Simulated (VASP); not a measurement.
# AlN (P6_3mc) in VASP: further runs

AlN is run at these levels: PBE; tasks: single point, relaxation of cell and atoms.

Program: VASP 6.6.1. These are calculated values, not measurements. Logs are shortened: lines on timing, memory, paths and dates and some standing lists are left out, and cuts for length are marked.

**Measured values to compare with.**

From “Self-assembly of well-separated AlN nanowires directly on sputtered metallic TiN films”, 2019, arxiv:1910.07391, for a bulk crystal of AlN at 10 K: band gap 6.034 eV (an exciton energy, a little under the gap).

The results are compared with them further down.

## Step 1: The cell of the first run

It takes space group P6_3mc (No. 186, hexagonal). The conventional cell has a = 3.085 Å, b = 3.085 Å, c = 4.929 Å, α = 90.00°, β = 90.00°, γ = 120.00°. Within 2.5 Å of Al (site symmetry 3m) lie 4 N at 1.87 to 1.89 Å. N (site symmetry 3m) has 4 Al at 1.87 to 1.89 Å within 2.5 Å.

## Step 2: Single point, PBE

INCAR

```
  PREC = Accurate
  ENCUT = 600
  EDIFF = 1E-6
  ISMEAR = 0
  SIGMA = 0.01
  LREAL = False
  LASPH = True
  NELM = 120
  ALGO = Normal
  ISIF = 2
  LWAVE = False
  LCHARG = False
  GGA = PE
  NBANDS = 16
  GGA_COMPAT = False
```

KPOINTS

```
Automatic mesh
0
Gamma
  7 7 4
```

POSCAR

```
AlN
1.0
    3.0846116351      0.0000000000      0.0000000000
   -1.5423058176      2.6713520368      0.0000000000
    0.0000000000      0.0000000000      4.9285154892
Al N
2 2
Direct
    0.3333333333      0.6666666667     -0.0012427312
    0.6666666667      0.3333333333      0.4987572688
    0.3333333333      0.6666666667      0.3812427312
    0.6666666667      0.3333333333      0.8812427312
```

Potentials or basis: VASP PAW PBE potentials, release 64 (Al, N).

Launch:

```bash
cat potpaw_PBE.64/Al/POTCAR potpaw_PBE.64/N/POTCAR > POTCAR
mpirun -np 1 vasp_std > vasp.out
```

OUTCAR:

```text
PREC = Accurate
   ENCUT = 600
   EDIFF = 1E-6
   ISMEAR = 0
   LREAL = False
   LASPH = True
   NELM = 120
   ISIF = 2
   GGA = PE

 ion  position               nearest neighbor table
   1  0.333  0.667  0.999-   4 1.87   4 1.87   4 1.87   3 1.89   2 3.04   2 3.04   2 3.04   2 3.04
                             2 3.04   2 3.04
   2  0.667  0.333  0.499-   3 1.87   3 1.87   3 1.87   4 1.89   1 3.04   1 3.04   1 3.04   1 3.04
                             1 3.04   1 3.04
   3  0.333  0.667  0.381-   2 1.87   2 1.87   2 1.87   1 1.89
   4  0.667  0.333  0.881-   1 1.87   1 1.87   1 1.87   2 1.89

  LATTYP: Found a hexagonal cell.
 ALAT       =     3.0846116351
 C/A-ratio  =     1.5977750434

  Lattice vectors:

 A1 = (   3.0846116351,   0.0000000000,   0.0000000000)
 A2 = (  -1.5423058176,   2.6713520368,   0.0000000000)
 A3 = (   0.0000000000,   0.0000000000,   4.9285154892)

Analysis of symmetry for initial positions (statically):
=====================================================================
 Subroutine PRICEL returns:
 Original cell was already a primitive cell.

 Routine SETGRP: Setting up the symmetry group for a
 hexagonal supercell.

 Subroutine GETGRP returns: Found 12 space group operations
 (whereof  6 operations were pure point group operations)
 out of a pool of 24 trial point group operations.

The static configuration has the point symmetry C_3v.
 The point group associated with its full space group is C_6v.

Analysis of symmetry for dynamics (positions and initial velocities):
=====================================================================
 Subroutine PRICEL returns:
 Original cell was already a primitive cell.

 Routine SETGRP: Setting up the symmetry group for a
 hexagonal supercell.

 Subroutine GETGRP returns: Found 12 space group operations
 (whereof  6 operations were pure point group operations)
 out of a pool of 24 trial point group operations.

The dynamic configuration has the point symmetry C_3v.
 The point group associated with its full space group is C_6v.

 Subroutine INISYM returns: Found 12 space group operations
 (whereof  6 operations are pure point group operations),
 and found     1 'primitive' translations

----------------------------------------------------------------------------------------

                                     Primitive cell

  volume of cell :      40.6114
[... 92 lines left out ...]
   EDIFF  = 0.1E-05   stopping-criterion for ELM
   LREAL  =      F    real-space projection
   EDIFFG = 0.1E-04   stopping-criterion for IOM
   NSW    =      0    number of steps for IOM
   IBRION =     -1    ionic relax: 0-MD 1-quasi-New 2-CG
   NFREE  =      0    steps in history (QN), initial steepest desc. (CG)
   ISIF   =      2    stress and relaxation
   ISYM   =      2    0-nonsym 1-usesym 2-fastsym
   POTIM  = 0.5000    time-step for ionic-motion
   TEBEG  =    0.0;   TEEND  =   0.0 temperature during run
   PSTRESS=    0.0 pullay stress
   NELECT =      16.0000    total number of electrons
   NUPDOWN=      -1.0000    fix difference up-down
   EMIN   =  10.00;   EMAX   =-10.00  energy-range for DOS
   EFERMI =   0.00;   METHOD = LEGACY
   ISMEAR =     0;   SIGMA  =   0.01  broadening in eV -4-tet -1-fermi 0-gaus
   EFERMI_NEDOS =   21; number of points for ismear=-14 and -15
   IALGO  =     38    algorithm
   IMIX   =      4    mixing-type and parameters
     AMIX     =   0.40;   BMIX     =  1.00
     AMIX_MAG =   1.60;   BMIX_MAG =  1.00
  volume/ion in A,a.u.               =      10.15        68.51
  Fermi-wavevector in a.u.,A,eV,Ry     =   1.200141  2.267937 19.596991  1.440338
  Thomas-Fermi vector in A             =   2.335985
   LORBIT       =      0    0 simple, 1 ext, 2 COOP (PROOUT), +10 PAW based schemes
   GGA     = PE    functional components
   LHFCALC =     F    Hartree Fock is set to
   AEXX    =    0.0000 exact exchange contribution
   IVDW    =     0    specifies the selected vdW correction
   LEPSILON=     F    determine dielectric tensor
   LRPA    =     F    only Hartree local field effects (RPA)
 non-spin polarized calculation
 Gauss-broadening in eV      SIGMA  =   0.01
  energy-cutoff  :      600.00
  volume of cell :       40.61
 maximum number of plane-waves:      1387
 NGX is ok and might be reduce to    28

 number of electron      16.0000000 magnetization

 Free energy of the ion-electron system (eV)
  ---------------------------------------------------
  ext. energy  EPLUGINS =         0.00000000
  ---------------------------------------------------
  free energy    TOTEN  =       -29.72627454 eV

  energy without entropy =      -29.72627454  energy(sigma->0) =      -29.72627454

 E-fermi :   6.5792     XC(G=0): -11.0334

 val. band max:        6.4477959133   @ k =   0.0000   0.0000   0.0000
 cond. band min:      10.8877134494   @ k =   0.0000   0.0000   0.0000
 fundamental gap:      4.4399175361
 Fermi energy:         6.5792277773

 k-point     1 :       0.0000    0.0000    0.0000
  band No.  band energies     occupation
      1      -8.9329      2.00000
      2      -6.6891      2.00000
      3       0.3155      2.00000
      4       5.5348      2.00000
      5       5.5348      2.00000
      6       6.1978      2.00000
[... 433 lines left out ...]
      3       1.3742      2.00000
      4       1.3742      2.00000
      5       2.8606      2.00000
      6       2.8606      2.00000
[... 8 lines left out ...]
     15      20.1149      0.00000
     16      20.1149      0.00000

------------------------ aborting loop because EDIFF is reached ----------------------------------------

  FORCE on cell =-STRESS in cart. coord.  units (eV):
  Direction    XX          YY          ZZ          XY          YZ          ZX
  --------------------------------------------------------------------------------------
  -------------------------------------------------------------------------------------
  Total        2.4378745      2.4378745      2.4527520     -0.0000000      0.0000000      0.0000000
  in kB       96.1776569     96.1776569     96.7645926     -0.0000000      0.0000000      0.0000000
  external PRESSURE =      96.3733021 kB  Pullay stress =       0.0000000 kB

 VOLUME and BASIS-vectors are now :
 -----------------------------------------------------------------------------
  energy-cutoff  :      600.00
  volume of cell :       40.61
      direct lattice vectors                 reciprocal lattice vectors
     3.084611635  0.000000000  0.000000000     0.324189920  0.187171138  0.000000000
    -1.542305818  2.671352037  0.000000000     0.000000000  0.374342275  0.000000000
     0.000000000  0.000000000  4.928515489     0.000000000  0.000000000  0.202900854

 POSITION                                       TOTAL-FORCE (eV/Angst)
 -----------------------------------------------------------------------------------
     -0.00000      1.78090      4.92239         0.000000     -0.000000      0.000010
      1.54231      0.89045      2.45813        -0.000000      0.000000      0.000010
     -0.00000      1.78090      1.87896         0.000000     -0.000000     -0.000010
      1.54231      0.89045      4.34322        -0.000000      0.000000     -0.000010
 -----------------------------------------------------------------------------------
    total drift:                               -0.000000      0.000000     -0.001046

  FREE ENERGIE OF THE ION-ELECTRON SYSTEM (eV)
  ---------------------------------------------------
  free  energy   TOTEN  =       -29.7262745372 eV

  energy  without entropy=      -29.7262745372  energy(sigma->0) =      -29.72627454
```

OSZICAR:

```text
N       E                     dE             d eps       ncg     rms          rms(c)
DAV:   1     0.474166689556E+02    0.47417E+02   -0.80836E+03   768   0.101E+03
DAV:   2    -0.307812806818E+02   -0.78198E+02   -0.71255E+02  1064   0.208E+02
DAV:   3    -0.345630030683E+02   -0.37817E+01   -0.37713E+01   992   0.491E+01
DAV:   4    -0.345855870730E+02   -0.22584E-01   -0.22583E-01   936   0.403E+00
DAV:   5    -0.345858822917E+02   -0.29522E-03   -0.29522E-03  1016   0.458E-01    0.124E+01
DAV:   6    -0.297150731742E+02    0.48708E+01   -0.10613E+01   960   0.251E+01    0.421E+00
DAV:   7    -0.297381883774E+02   -0.23115E-01   -0.76428E-01   808   0.619E+00    0.297E+00
DAV:   8    -0.297305961454E+02    0.75922E-02   -0.58992E-02   872   0.236E+00    0.534E-01
DAV:   9    -0.297257616826E+02    0.48345E-02   -0.11743E-02   984   0.826E-01    0.239E-01
DAV:  10    -0.297263744354E+02   -0.61275E-03   -0.23538E-03   808   0.311E-01    0.136E-01
DAV:  11    -0.297262710773E+02    0.10336E-03   -0.23841E-04   880   0.125E-01    0.305E-02
DAV:  12    -0.297262746158E+02   -0.35385E-05   -0.13656E-05   896   0.287E-02    0.782E-03
DAV:  13    -0.297262745372E+02    0.78628E-07   -0.49400E-06   872   0.186E-02
   1 F= -.29726275E+02 E0= -.29726275E+02  d E =-.273959E-79
```

stdout:

```text
POSCAR found type information on POSCAR AlN
 POSCAR found :  2 types and       4 ions
 scaLAPACK will be used
 LDA part: xc-table for (Slater+PW92), standard interpolation
 POSCAR, INCAR and KPOINTS ok, starting setup
 FFT: planning ... GRIDC
 FFT: planning ... GRID_SOFT
 FFT: planning ... GRID
 WAVECAR not read
 entering main loop
```

Wall time 22 s (1 thread of Intel Xeon 8481C, shared host); peak memory 0.17 GiB.

Results:

```
Free energy            : -29.7263 eV
Pressure               : 9.6 GPa
Band gap on the k mesh : 4.44 eV
```

Caveat: the cell stands under pressure.

## Step 3: Single point, PBE

This run uses another cell than the first one, of 10.64 Å³/atom.

INCAR

```
SYSTEM = AlN
ALGO     = Normal         ! electronic algorithm
EDIFF    = 1E-6           ! SCF threshold, eV
ENCUT    = 600            ! plane-wave cutoff, eV
GGA      = PE             ! functional
GGA_COMPAT= .False.      
ISIF     = 2              ! what is computed and relaxed
ISMEAR   = 0              ! smearing method
LASPH    = .True.         ! aspherical terms in the spheres
LCHARG   = .False.        ! write CHGCAR
LREAL    = .False.        ! projectors in reciprocal space
LWAVE    = .False.        ! write WAVECAR
NBANDS   = 16             ! bands
NELM     = 120            ! most SCF steps
PREC     = Accurate       ! precision mode
SIGMA    = 0.01           ! smearing width, eV
```

KPOINTS

```
k-points
0
Gamma
  7 7 4
  0 0 0
```

POSCAR

```
AlN
1.0
    3.1302025078      0.0000000000      0.0000000000
   -1.5651012539      2.7108348908      0.0000000000
    0.0000000000      0.0000000000      5.0179451136
Al N
2 2
Direct
    0.3333333333      0.6666666667     -0.0007756804
    0.6666666667      0.3333333333      0.4992243196
    0.3333333333      0.6666666667      0.3807756804
    0.6666666667      0.3333333333      0.8807756804
```

Potentials or basis: VASP PAW PBE potentials, release 64 (Al, N).

Launch:

```bash
cat potpaw_PBE.64/Al/POTCAR potpaw_PBE.64/N/POTCAR > POTCAR
mpirun -np 1 vasp_std > vasp.out
```

Run time: 21 s. Hardware: 1 thread of Intel Xeon 8481C, shared host; peak memory 0.17 GiB.

The run converged. Its results:

- Free energy: -29.7832 eV
- Pressure: -0.4 GPa
- Band gap on the k mesh: 4.04 eV

Levels at points of the mesh, in eV from the valence-band top:
| k point | band 5 | band 6 | band 7 | band 8 | band 9 | band 10 | band 11 | band 12 |
| --- | --- | --- | --- | --- | --- | --- | --- | --- |
| (0.00, 0.00, 0.00) | -0.85 | -0.20 | -0.20 | 0.00 | 4.04 | 6.51 | 10.46 | 11.03 |
| (0.00, 0.00, 0.50) | -0.53 | -0.53 | -0.53 | -0.53 | 6.31 | 6.31 | 10.17 | 10.17 |

## Step 4: Relaxation of cell and atoms, PBE, target pressure -2 GPa, at which the enthalpy is minimised

This run uses another cell than the first one, of 10.45 Å³/atom.

INCAR

```
PREC     = Accurate       # precision mode
ENCUT    = 600            # plane-wave cutoff, eV
EDIFF    = 1E-7           # SCF threshold, eV
ISMEAR   = 0              # smearing method
SIGMA    = 0.01           # smearing width, eV
LREAL    = F              # projectors in reciprocal space
LASPH    = T              # aspherical terms in the spheres
NELM     = 120            # most SCF steps
ALGO     = Normal         # electronic algorithm
ISIF     = 3              # what is computed and relaxed
LWAVE    = F              # write WAVECAR
LCHARG   = F              # write CHGCAR
GGA      = PE             # functional
IBRION   = 2              # ionic algorithm
NSW      = 60             # ionic steps
EDIFFG   = -0.01          # ionic threshold
PSTRESS  = -20.0        
GGA_COMPAT= F            
NELMIN   = 4
```

KPOINTS

```
regular mesh
0
Gamma
  7 7 4
```

POSCAR

```
AlN
1.0
    3.1130000000      0.0000000000      0.0000000000
   -1.5565000000      2.6959370800      0.0000000000
    0.0000000000      0.0000000000      4.9810000000
Al N
2 2
Direct
    0.3333333340      0.6666666679      0.0000000000
    0.6666666660      0.3333333321      0.5000000000
    0.3333333340      0.6666666679      0.3800000000
    0.6666666660      0.3333333321      0.8800000000
```

Launch:

```bash
cat potpaw_PBE.64/Al/POTCAR potpaw_PBE.64/N/POTCAR > POTCAR
mpirun -np 1 vasp_std > vasp.out
```

It took 36 s on 1 thread of Intel Xeon (Emerald Rapids), shared host; peak memory 0.17 GiB.

The run converged. Its results:

| Quantity | Value |
| --- | --- |
| Free energy | -29.7795 eV |
| Relaxed volume | 10.74 Å³/atom |
| Relaxed cell | a = 3.138 Å, b = 3.138 Å, c = 5.035 Å, α = 90.00°, β = 90.00°, γ = 120.00° |
| Space group after relaxing (to 0.1 Å) | P6_3mc (No. 186) |
| Energy change on relaxing (the run minimises the enthalpy) | -1.4 meV/atom |
| Ionic steps | 3 |
| Pressure after relaxing | -2.0 GPa |
| Band gap on the k mesh | 3.97 eV |

Forces in eV/Å, atoms in the order of the input:
```
Al   0.000  0.000  0.003
Al   0.000  0.000  0.003
N    0.000  0.000 -0.003
N    0.000  0.000 -0.003
```

Step by step:
| step | energy change (eV) | largest force (eV/Å) | pressure (GPa) | volume (Å³) |
| --- | --- | --- | --- | --- |
| 1 | 0.0000 | 0.1292 | 3.33 | 41.80 |
| 2 | 0.0207 | 0.0911 | -6.06 | 43.94 |
| 3 | -0.0055 | 0.0026 | -2.00 | 42.95 |

Final structure:
```
CELL_PARAMETERS angstrom
3.13827 0.00000 0.00000
-1.56913 2.71782 0.00000
0.00000 0.00000 5.03535
ATOMIC_POSITIONS crystal
Al 0.33333 0.66667 0.99931
Al 0.66667 0.33333 0.49931
N 0.33333 0.66667 0.38069
N 0.66667 0.33333 0.88069
```

Levels at points of the mesh, in eV from the valence-band top:
| k point | band 6 | band 7 | band 8 | band 9 | band 10 | band 11 |
| --- | --- | --- | --- | --- | --- | --- |
| (0.00, 0.00, 0.00) | -0.19 | -0.19 | 0.00 | 3.97 | 6.45 | 10.39 |
| (0.00, 0.00, 0.50) | -0.52 | -0.52 | -0.52 | 6.24 | 6.24 | 10.10 |

Caveat: the cell is relaxed towards a set pressure, so the run minimises the enthalpy, not the energy. PBE gaps usually lie below the measured ones, often by a third to a half.

## Step 5: The runs side by side

```tsv
task	cell	gap on the mesh (eV)	pressure (GPa)
single point	a = 3.085, b = 3.085, c = 4.929 Å, angles 90.0, 90.0, 120.0°, 4 atoms, atomic positions A	4.44	9.6
single point	a = 3.130, b = 3.130, c = 5.018 Å, angles 90.0, 90.0, 120.0°, 4 atoms, atomic positions B	4.04	-0.4
relaxation of cell and atoms	relaxed to -2 GPa from a = 3.113, b = 3.113, c = 4.981 Å, angles 90.0, 90.0, 120.0°, 4 atoms, atomic positions C	3.97	-2.0
```

Alike in all rows: level PBE; potentials or basis VASP PAW PBE potentials, release 64 (Al, N); no spin polarisation; k mesh 7 × 7 × 4; cutoff (eV) 600; smearing gaussian 0.01 eV.

Caveats: the cell stands under pressure (at least some runs); the cell is relaxed towards a set pressure, so the run minimises the enthalpy, not the energy (at least some runs).

Total energies depend on the potentials used, so only differences within one code and one set of settings carry meaning.

## Step 6: How close it comes

Step 3. Against the measured gap of AlN, 6.034 eV (an exciton energy, a little under the gap; 10 K; quoted in “Self-assembly of well-separated AlN nanowires directly on sputtered metallic TiN films”, 2019, arxiv:1910.07391), the calculated 4.04 eV is off by -1.99 eV. 2 values of this kind are on record (6.034 to 6.0343 eV); this one was drawn at random. The value is that of PBE, without temperature or zero-point motion. Semilocal functionals fall short of measured gaps as a rule.
